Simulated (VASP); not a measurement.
# TeWSe in VASP: single point with PBEsol+D4

Aim: the single point of TeWSe with PBEsol+D4.

Everything below comes from runs of VASP 6.6.1. Logs are shortened: lines on timing, memory, paths and dates and some standing lists are left out, and cuts for length are marked.

## 1. The cell of the first run

The cell holds a slab with vacuum, 3 atoms: a = 3.303 Å, b = 3.303 Å, c = 25.040 Å, α = 90.00°, β = 90.00°, γ = 120.00°.

## 2. Single point, PBEsol+D4

INCAR

```
PREC     = Accurate       # precision mode
ENCUT    = 400            # plane-wave cutoff, eV
EDIFF    = 1E-6           # SCF threshold, eV
ISMEAR   = 0              # smearing method
SIGMA    = 0.04           # smearing width, eV
LREAL    = False          # projectors in reciprocal space
LASPH    = True           # aspherical terms in the spheres
NELM     = 120            # most SCF steps
ALGO     = Normal         # electronic algorithm
ISIF     = 2              # what is computed and relaxed
LWAVE    = False          # write WAVECAR
LCHARG   = True           # write CHGCAR
LDIPOL   = True         
IDIPOL   = 3            
DIPOL    = 0.5 0.5 0.638
GGA      = PS             # functional
IVDW     = 13             # dispersion correction
LELF     = True           # ELF
LVHAR    = True         
LVACPOTAV= True         
NBANDS   = 20             # bands
GGA_COMPAT= False        
NELMDL   = -8
```

KPOINTS

```
regular mesh
0
Gamma
  12 12 1
```

POSCAR

```
TeWSe
1.0
    3.3033090957      0.0000000000      0.0000000000
   -1.6516545479      2.8607495934      0.0000000000
    0.0000000000      0.0000000000     25.0400000000
Se W Te
1 1 1
Direct
    0.6666666667      0.3333333333      0.5692739282
    0.3333333333      0.6666666667      0.6349770958
    0.6666666667      0.3333333333      0.7107961577
```

Potentials or basis: VASP PAW PBE potentials, release 64 (Se, W_sv, Te).

On the command line:

```console
cat potpaw_PBE.64/Se/POTCAR potpaw_PBE.64/W_sv/POTCAR potpaw_PBE.64/Te/POTCAR > POTCAR
mpirun -np 1 vasp_std > vasp.out
```

OUTCAR:

```text
PREC = Accurate
   ENCUT = 400
   EDIFF = 1E-6
   ISMEAR = 0
   LREAL = False
   LASPH = True
   NELM = 120
   ISIF = 2
   GGA = PS
   IVDW = 13
   NELMDL = -8

 ion  position               nearest neighbor table
   1  0.667  0.333  0.569-   2 2.52   2 2.52   2 2.52
   2  0.333  0.667  0.635-   1 2.52   1 2.52   1 2.52   3 2.69   3 2.69   3 2.69
   3  0.667  0.333  0.711-   2 2.69   2 2.69   2 2.69

  LATTYP: Found a hexagonal cell.
 ALAT       =     3.3033090957
 C/A-ratio  =     7.5802776169

  Lattice vectors:

 A1 = (   3.3033090957,   0.0000000000,   0.0000000000)
 A2 = (  -1.6516545479,   2.8607495934,   0.0000000000)
 A3 = (   0.0000000000,   0.0000000000,  25.0400000000)

Analysis of symmetry for initial positions (statically):
=====================================================================
 Subroutine PRICEL returns:
 Original cell was already a primitive cell.

 Routine SETGRP: Setting up the symmetry group for a
 hexagonal supercell.

 Subroutine GETGRP returns: Found  6 space group operations
 (whereof  6 operations were pure point group operations)
 out of a pool of 24 trial point group operations.

The static configuration has the point symmetry C_3v.

Analysis of symmetry for dynamics (positions and initial velocities):
=====================================================================
 Subroutine PRICEL returns:
 Original cell was already a primitive cell.

 Routine SETGRP: Setting up the symmetry group for a
 hexagonal supercell.

 Subroutine GETGRP returns: Found  6 space group operations
 (whereof  6 operations were pure point group operations)
 out of a pool of 24 trial point group operations.

The dynamic configuration has the point symmetry C_3v.

 Subroutine INISYM returns: Found  6 space group operations
 (whereof  6 operations are pure point group operations),
 and found     1 'primitive' translations

----------------------------------------------------------------------------------------

                                     Primitive cell

  volume of cell :     236.6265

  direct lattice vectors                    reciprocal lattice vectors
     3.303309096  0.000000000  0.000000000     0.302726742  0.174779366  0.000000000
    -1.651654548  2.860749593  0.000000000     0.000000000  0.349558732  0.000000000
     0.000000000  0.000000000 25.040000000     0.000000000  0.000000000  0.039936102

  length of vectors
     3.303309096  3.303309096 25.040000000     0.349558732  0.349558732  0.039936102

  position of ions in fractional coordinates (direct lattice)
     0.666666667  0.333333333  0.569273928
     0.333333333  0.666666667  0.634977096
     0.666666667  0.333333333  0.710796158

  ion indices of the primitive-cell ions
   primitive index   ion index
                 1           1
                 2           2
                 3           3

----------------------------------------------------------------------------------------

 KPOINTS: regular mesh

Automatic generation of k-mesh.
 Grid dimensions read from file:
 generate k-points for:   12   12    1

 Generating k-lattice:

  Cartesian coordinates                     Fractional coordinates (reciprocal lattice)
     0.025227228  0.014564947  0.000000000     0.083333333  0.000000000  0.000000000
     0.000000000  0.029129894  0.000000000     0.000000000  0.083333333  0.000000000
     0.000000000  0.000000000  0.039936102     0.000000000  0.000000000  1.000000000

  Length of vectors
     0.029129894  0.029129894  0.039936102

  Shift w.r.t. Gamma in fractional coordinates (k-lattice)
     0.000000000  0.000000000  0.000000000

 Subroutine IBZKPT returns following result:
 ===========================================

 Found     19 irreducible k-points:

 Following reciprocal coordinates:
            Coordinates               Weight
  0.000000  0.000000  0.000000      1.000000
  0.083333  0.000000  0.000000      6.000000
  0.166667  0.000000  0.000000      6.000000
  0.250000  0.000000  0.000000      6.000000
  0.333333  0.000000  0.000000      6.000000
  0.416667  0.000000  0.000000      6.000000
[... 11 lines left out ...]
  0.333333  0.250000  0.000000     12.000000
  0.333333  0.333333  0.000000      2.000000
   k-points           NKPTS =     19   k-points in BZ     NKDIM =     19   number of bands    NBANDS=     20
   number of dos      NEDOS =    301   number of ions     NIONS =      3
   total plane-waves  NPLWV =  96768
   dimension x,y,z NGX =    24 NGY =   24 NGZ =  168
   dimension x,y,z NGXF=    48 NGYF=   48 NGZF=  336
   ions per type =               1   1   1
   NGX,Y,Z   is equivalent  to a cutoff of  12.08, 12.08, 11.15 a.u.
   NGXF,Y,Z  is equivalent  to a cutoff of  24.16, 24.16, 22.31 a.u.
 SYSTEM =  unknown system
   PREC   = accura    normal or accurate (medium, high low for compatibility)
   ISTART =      0    job   : 0-new  1-cont  2-samecut
   ICHARG =      2    charge: 1-file 2-atom 10-const
   ISPIN  =      1    spin polarized calculation?
   LNONCOLLINEAR =      F non collinear calculations
   LSORBIT =      F    spin-orbit coupling
   LASPH  =      T    aspherical Exc in radial PAW
   ENCUT  =  400.0 eV  29.40 Ry    5.42 a.u.   5.39  5.39 40.83*2*pi/ulx,y,z
   NELM   =    120;   NELMIN=  2; NELMDL= -8     # of ELM steps
   EDIFF  = 0.1E-05   stopping-criterion for ELM
   LREAL  =      F    real-space projection
   EDIFFG = 0.1E-04   stopping-criterion for IOM
   NSW    =      0    number of steps for IOM
   IBRION =     -1    ionic relax: 0-MD 1-quasi-New 2-CG
   NFREE  =      0    steps in history (QN), initial steepest desc. (CG)
   ISIF   =      2    stress and relaxation
   ISYM   =      2    0-nonsym 1-usesym 2-fastsym
   POTIM  = 0.5000    time-step for ionic-motion
   TEBEG  =    0.0;   TEEND  =   0.0 temperature during run
   PSTRESS=    0.0 pullay stress
   NELECT =      26.0000    total number of electrons
   NUPDOWN=      -1.0000    fix difference up-down
   EMIN   =  10.00;   EMAX   =-10.00  energy-range for DOS
   EFERMI =   0.00;   METHOD = LEGACY
   ISMEAR =     0;   SIGMA  =   0.04  broadening in eV -4-tet -1-fermi 0-gaus
   EFERMI_NEDOS =   21; number of points for ismear=-14 and -15
   IALGO  =     38    algorithm
   IMIX   =      4    mixing-type and parameters
     AMIX     =   0.40;   BMIX     =  1.00
     AMIX_MAG =   1.60;   BMIX_MAG =  1.00
  volume/ion in A,a.u.               =      78.88       532.28
  Fermi-wavevector in a.u.,A,eV,Ry     =   0.784112  1.481757  8.365294  0.614832
  Thomas-Fermi vector in A             =   1.888178
   LORBIT       =      0    0 simple, 1 ext, 2 COOP (PROOUT), +10 PAW based schemes
   GGA     = PS    functional components
   LHFCALC =     F    Hartree Fock is set to
   AEXX    =    0.0000 exact exchange contribution
   IVDW    =    13    specifies the selected vdW correction
   LEPSILON=     F    determine dielectric tensor
   LRPA    =     F    only Hartree local field effects (RPA)
 non-spin polarized calculation
 Gauss-broadening in eV      SIGMA  =   0.04
  energy-cutoff  :      400.00
  volume of cell :      236.63
 maximum number of plane-waves:      4353
 NGX is ok and might be reduce to    24
   NGX = 11   NGY = 11   NGZ = 81

 dipolmoment           0.000000      0.000000      0.000002 electrons x Angstroem

 number of electron      25.9999998 magnetization

 dipolmoment           0.000000      0.000000     -0.036130 electrons x Angstroem

 Free energy of the ion-electron system (eV)
  ---------------------------------------------------
  ext. energy  EPLUGINS =         0.00000000
  ---------------------------------------------------
  free energy    TOTEN  =       -22.00001211 eV

  energy without entropy =      -22.00001211  energy(sigma->0) =      -22.00001211

 E-fermi :  -1.2269     XC(G=0):  -3.4223

 val. band max:       -1.5727791453   @ k =   0.3333   0.3333   0.0000
 cond. band min:      -0.1187501305   @ k =   0.1667   0.1667   0.0000
 fundamental gap:      1.4540290147
 Fermi energy:        -1.2268810657

 k-point     1 :       0.0000    0.0000    0.0000
  band No.  band energies     occupation
      1     -75.2818      2.00000
      2     -39.5949      2.00000
      3     -39.4012      2.00000
      4     -39.4012      2.00000
      5     -15.9434      2.00000
      6     -14.5372      2.00000
[... 12 lines left out ...]
     19       3.2666      0.00000
     20       3.3850      0.00000

 k-point     2 :       0.0833    0.0000    0.0000
  band No.  band energies     occupation
      1     -75.2811      2.00000
      2     -39.5920      2.00000
      3     -39.4164      2.00000
      4     -39.4048      2.00000
      5     -15.8388      2.00000
      6     -14.4536      2.00000
[... 12 lines left out ...]
     19       3.4764      0.00000
     20       3.5176      0.00000

 k-point     3 :       0.1667    0.0000    0.0000
  band No.  band energies     occupation
      1     -75.2793      2.00000
      2     -39.5839      2.00000
      3     -39.4576      2.00000
      4     -39.4145      2.00000
      5     -15.5431      2.00000
      6     -14.2028      2.00000
[... 12 lines left out ...]
     19       3.8765      0.00000
     20       3.9014      0.00000

 k-point     4 :       0.2500    0.0000    0.0000
  band No.  band energies     occupation
      1     -75.2769      2.00000
      2     -39.5729      2.00000
      3     -39.5135      2.00000
      4     -39.4277      2.00000
      5     -15.1138      2.00000
      6     -13.7861      2.00000
[... 314 lines left out ...]
 k-point    18 :       0.3333    0.2500    0.0000
  band No.  band energies     occupation
      1     -75.2711      2.00000
      2     -39.5851      2.00000
      3     -39.5467      2.00000
      4     -39.5185      2.00000
      5     -13.9905      2.00000
      6     -12.0328      2.00000
[... 12 lines left out ...]
     19       5.0799      0.00000
     20       6.2498      0.00000

 k-point    19 :       0.3333    0.3333    0.0000
  band No.  band energies     occupation
      1     -75.2708      2.00000
      2     -39.5673      2.00000
      3     -39.5456      2.00000
      4     -39.5453      2.00000
      5     -13.9234      2.00000
      6     -11.8783      2.00000
[... 12 lines left out ...]
     19       4.5409      0.00000
     20       6.6147      0.00000

------------------------ aborting loop because EDIFF is reached ----------------------------------------

  DFT-D4 for vdW energy calculation

  Edisp (eV):   -0.66010

  FORCE on cell =-STRESS in cart. coord.  units (eV):
  Direction    XX          YY          ZZ          XY          YZ          ZX
  --------------------------------------------------------------------------------------
  -------------------------------------------------------------------------------------
  Total       1.48613     1.48613     0.18498    -0.00000     0.00000     0.00000
  in kB      10.06243    10.06243     1.25248    -0.00000     0.00000     0.00000
  external pressure =        7.13 kB  Pullay stress =        0.00 kB

 VOLUME and BASIS-vectors are now :
 -----------------------------------------------------------------------------
  energy-cutoff  :      400.00
  volume of cell :      236.63
      direct lattice vectors                 reciprocal lattice vectors
     3.303309096  0.000000000  0.000000000     0.302726742  0.174779366  0.000000000
    -1.651654548  2.860749593  0.000000000     0.000000000  0.349558732  0.000000000
     0.000000000  0.000000000 25.040000000     0.000000000  0.000000000  0.039936102

 POSITION                                       TOTAL-FORCE (eV/Angst)
 -----------------------------------------------------------------------------------
      1.65165      0.95358     14.25462        -0.000000      0.000000     -0.068760
     -0.00000      1.90717     15.89983         0.000000     -0.000000      0.022838
      1.65165      0.95358     17.79834         0.000000     -0.000000      0.045922
 -----------------------------------------------------------------------------------
    total drift:                                0.000000     -0.000000      0.000584

  FREE ENERGIE OF THE ION-ELECTRON SYSTEM (eV)
  ---------------------------------------------------
  free  energy   TOTEN  =       -22.6601134230 eV

  energy  without entropy=      -22.6601134230  energy(sigma->0) =      -22.66011342

 vacuum level on the upper side and lower side of the slab         3.028         3.720
```

It took 87 s on 1 thread of Intel Xeon (Emerald Rapids), shared host; peak memory 0.34 GiB.

What came out:

| Property | Result |
| --- | --- |
| Free energy | -22.6601 eV |
| Largest force | 0.069 eV/Å |
| Band gap on the k mesh | 1.45 eV (least direct gap 1.82 eV) |
| Dispersion energy per atom | -0.220 eV |

Forces in eV/Å, atoms in the order of the input:
```
Se   0.000  0.000 -0.069
W    0.000  0.000  0.023
Te   0.000  0.000  0.046
```

Caveat: the PAW data sets were made with another functional, which shifts forces and pressure a little; spin-orbit coupling is left out, which moves the levels of the heavy elements.
